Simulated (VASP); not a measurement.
Set up this calculation in VASP 6.6.1, as the native input.

```
Task                   : single point
Functional             : PBE
Potentials or basis    : VASP PAW PBE potentials, release 64 (C)
Cutoff                 : 600 eV
k mesh                 : 18 × 18 × 18
Occupations            : gaussian, width 0.02 eV
Spin                   : no spin polarisation
Dipole correction      : no
Further INCAR settings : ALGO = Normal; EDIFF = 1e-06; NBANDS = 11
```

The structure of C lies in POSCAR:

```
C
1.0
    0.0000000000      1.7844019662      1.7844019662
    1.7844019662      0.0000000000      1.7844019662
    1.7844019662      1.7844019662      0.0000000000
C
2
Direct
    0.0000000000      0.0000000000      0.0000000000
    0.2500000000      0.2500000000      0.2500000000
```

The input as run:

INCAR

```
SYSTEM = C
PREC     = Accurate       ! precision mode
ENCUT    = 600            ! plane-wave cutoff, eV
EDIFF    = 1E-6           ! SCF threshold, eV
ISMEAR   = 0              ! smearing method
SIGMA    = 0.02           ! smearing width, eV
LREAL    = .FALSE.        ! projectors in reciprocal space
LASPH    = .TRUE.         ! aspherical terms in the spheres
NELM     = 120            ! most SCF steps
ALGO     = Normal         ! electronic algorithm
ISIF     = 2              ! what is computed and relaxed
LWAVE    = .FALSE.        ! write WAVECAR
LCHARG   = .TRUE.         ! write CHGCAR
GGA      = PE             ! functional
LELF     = .TRUE.         ! ELF
LVHAR    = .TRUE.       
NBANDS   = 11             ! bands
GGA_COMPAT= .FALSE.
```

KPOINTS

```
Automatic mesh
0
G
  18 18 18
  0 0 0
```

Potentials or basis: VASP PAW PBE potentials, release 64 (C).

Command:

```sh
$ cat potpaw_PBE.64/C/POTCAR > POTCAR
$ mpirun -np 1 vasp_std > vasp.out
```

Results of the run:

The pressure is 1.0 GPa and the band gap on the k mesh is 4.14 eV (least direct gap 5.59 eV).

Run time: 21 s on 1 thread of Intel Xeon 8481C (shared host), peak memory 0.13 GiB.
